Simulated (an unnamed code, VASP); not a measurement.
Two plane-wave programs on FeS2

```
Fe S
1.0
     4.51771    0.00000    0.00000
     0.00000    5.50648    0.00000
     0.00000    0.00000    3.44551
Fe S
2 4
Direct
  0.50000 0.50000 0.50000
  0.00000 0.00000 0.00000
  0.29905 0.87784 0.50000
  0.70095 0.12216 0.50000
  0.20095 0.37784 0.00000
  0.79905 0.62216 0.00000
```

Alike in both runs: task single point; functional r2SCAN; k mesh 6 × 4 × 6; no spin polarisation.

```csv
,VASP,unnamed code
version,VASP 6.6.1,unnamed code
potentials or method,"VASP PAW PBE potentials, release 64 (Fe, S)","plane waves, PAW"
plane-wave cutoff (eV),660,500
occupations,"gaussian, width 0.01 eV",fixed
valence electrons in the cell,40,56
```

The unnamed code gave:

```
gap on the k mesh at the Fermi level (eV)                     : 1.33
pressure (GPa)                                                : -7.9
traceless stress, the component that is largest in VASP (GPa) : 0.20
rms of the force components (eV/Å)                            : 0.024
```

Problem. Estimate VASP's values.

Solution. gap on the k mesh at the Fermi level (eV): 1.29; pressure (GPa): -8.0; traceless stress, the component that is largest in VASP (GPa): 0.35; rms of the force components (eV/Å): 0.045.

VASP's potentials were made for PBE, not for r2SCAN. Atom by atom the forces differ by 0.030 eV/Å (rms over components). VASP's potentials hold 40 valence electrons a cell and the unnamed code's 56, so a difference there can come from the potentials and not from the codes.

Run times:

|  | VASP | unnamed code |
| --- | --- | --- |
| wall time | not given | 14 s |
| run on | 1 core | 2 threads |
| processor | virtual AMD Turin | Arm Neoverse V1 |
| launch command | `mpirun -np 1 vasp_std > vasp.out` | `dft run input.yaml --threads 2 --pin off --max-ram 3686MiB --backend cpu --events-out ev --progress --plain --runs-dir out` |

Each run was timed once on a shared host, so it is rough. A run may also have computed things that aren't shown. The unnamed code was a development build. These times show the scale of the cost.
